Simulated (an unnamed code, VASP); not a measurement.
## SiO2: VASP beside the unnamed code

File POSCAR:

```
SiO2
1.0
    0.0000000000      5.0813926245      7.0944097522
    5.0813926245      0.0000000000      7.0944097522
    5.0813926245      5.0813926245      0.0000000000
Si O
8 16
Direct
    0.2500000000      0.2500000000      0.4557662946
    0.7500000000      0.7500000000      0.9557662946
    0.0807662946      0.6692337054      0.1250000000
    0.5807662946      0.1692337054      0.6250000000
    0.4192337054      0.8307662946      0.3750000000
    0.9192337054      0.3307662946      0.8750000000
    0.0000000000      0.0000000000      0.2942337054
    0.5000000000      0.5000000000      0.7942337054
    0.0892867349      0.2360795005      0.6696805068
    0.5892867349      0.7360795005      0.1696805068
    0.4860795005      0.3392867349      0.7549532578
    0.9860795005      0.8392867349      0.2549532578
    0.4107132651      0.2639204995      0.4950467422
    0.9107132651      0.7639204995      0.9950467422
    0.2053194932      0.8700467422      0.3889204995
    0.7053194932      0.3700467422      0.8889204995
    0.0139204995      0.1607132651      0.0803194932
    0.5139204995      0.6607132651      0.5803194932
    0.3799532578      0.0446805068      0.3610795005
    0.8799532578      0.5446805068      0.8610795005
    0.2946805068      0.6299532578      0.9642867349
    0.7946805068      0.1299532578      0.4642867349
    0.1200467422      0.4553194932      0.2857132651
    0.6200467422      0.9553194932      0.7857132651
```

The input INCAR.step1:

```
PREC = Accurate
ENCUT = 580
EDIFF = 1E-5
ISMEAR = 0
SIGMA = 0.01
LREAL = F
LASPH = T
NELM = 120
ALGO = Normal
ISIF = 2
LWAVE = T
LCHARG = F
NBANDS = 82
GGA = PE
GGA_COMPAT = F
```

File INCAR.step2:

```
PREC = Accurate
ENCUT = 580
EDIFF = 1E-6
ISMEAR = 0
SIGMA = 0.01
LREAL = F
LASPH = T
NELM = 120
ALGO = Normal
ISIF = 2
LWAVE = F
LCHARG = F
METAGGA = R2SCAN
LHFCALC = T
AEXX = 0.1
LMIXTAU = T
PRECFOCK = Fast
NBANDS = 82
ISTART = 1
GGA_COMPAT = F
```

File KPOINTS:

```
regular mesh
0
Gamma
  1 1 1
```

Input for the unnamed code:

```yaml
crystal:
  lattice:
    - [0.0, 5.0813926245, 7.0944097522]
    - [5.0813926245, 0.0, 7.0944097522]
    - [5.0813926245, 5.0813926245, 0.0]
  atoms:
    - { symbol: Si, position: [0.25, 0.25, 0.4557662946] }
    - { symbol: Si, position: [0.75, 0.75, 0.9557662946] }
    - { symbol: Si, position: [0.0807662946, 0.6692337054, 0.125] }
    - { symbol: Si, position: [0.5807662946, 0.1692337054, 0.625] }
    - { symbol: Si, position: [0.4192337054, 0.8307662946, 0.375] }
    - { symbol: Si, position: [0.9192337054, 0.3307662946, 0.875] }
    - { symbol: Si, position: [0.0, 0.0, 0.2942337054] }
    - { symbol: Si, position: [0.5, 0.5, 0.7942337054] }
    - { symbol: O, position: [0.0892867349, 0.2360795005, 0.6696805068] }
    - { symbol: O, position: [0.5892867349, 0.7360795005, 0.1696805068] }
    - { symbol: O, position: [0.4860795005, 0.3392867349, 0.7549532578] }
    - { symbol: O, position: [0.9860795005, 0.8392867349, 0.2549532578] }
    - { symbol: O, position: [0.4107132651, 0.2639204995, 0.4950467422] }
    - { symbol: O, position: [0.9107132651, 0.7639204995, 0.9950467422] }
    - { symbol: O, position: [0.2053194932, 0.8700467422, 0.3889204995] }
    - { symbol: O, position: [0.7053194932, 0.3700467422, 0.8889204995] }
    - { symbol: O, position: [0.0139204995, 0.1607132651, 0.0803194932] }
    - { symbol: O, position: [0.5139204995, 0.6607132651, 0.5803194932] }
    - { symbol: O, position: [0.3799532578, 0.0446805068, 0.3610795005] }
    - { symbol: O, position: [0.8799532578, 0.5446805068, 0.8610795005] }
    - { symbol: O, position: [0.2946805068, 0.6299532578, 0.9642867349] }
    - { symbol: O, position: [0.7946805068, 0.1299532578, 0.4642867349] }
    - { symbol: O, position: [0.1200467422, 0.4553194932, 0.2857132651] }
    - { symbol: O, position: [0.6200467422, 0.9553194932, 0.7857132651] }
basis:
  ecutwfc: 500
  xc_grid: 2
hamiltonian:
  xc: r2scanh
  pseudopotentials: { kind: paw, paw: { folder: soft_1 } }
kpoints:
  mp_grid: { grid: [1, 1, 1] }
scf:
  occupations: { method: fixed }
  max_iter: 120
output:
  forces: true
  stress: true
```

Alike in both runs: task single point; functional r2SCANh; k mesh 1 × 1 × 1; no spin polarisation.

```csv
,VASP,unnamed code
version,VASP 6.6.1,unnamed code
potentials or method,"VASP PAW PBE potentials, release 64 (Si, O)",plane-wave PAW DFT
plane-wave cutoff (eV),580,500
occupations,"gaussian, width 0.01 eV",fixed
valence electrons in the cell,128,128
```

VASP gave:

| Property | Result |
| --- | --- |
| gap on the k mesh at the Fermi level (eV) | 7.08 |
| pressure (GPa) | -5.6 |
| traceless stress, the component that is largest in VASP (GPa) | -0.11 |
| rms of the force components (eV/Å) | 0.166 |

Problem. Estimate the unnamed code's values.

Solution. gap on the k mesh at the Fermi level (eV): 7.06; pressure (GPa): -5.4; traceless stress, the component that is largest in VASP (GPa): -0.08; rms of the force components (eV/Å): 0.163.

VASP's potentials were made for PBE, not for r2SCANh. Atom by atom the forces differ by 0.008 eV/Å (rms over components). The unnamed code's warnings: stress exchange threshold loose, stress scf threshold loose.

The k mesh is coarse, so the values compare programs but aren't converged.

How long it took:

- unnamed code: 21 s of wall time on 8 threads of an Intel Xeon at 2.5 GHz (Skylake/Cascade Lake), started by `dft run input.yaml --threads 8 --pin off --max-ram 19783MiB --backend cpu --events-out ev --progress --plain --runs-dir out`.

Each run was timed once on a shared host, so it is rough. A run may also have computed things that aren't shown. The unnamed code was a development build. These times show the scale of the cost.
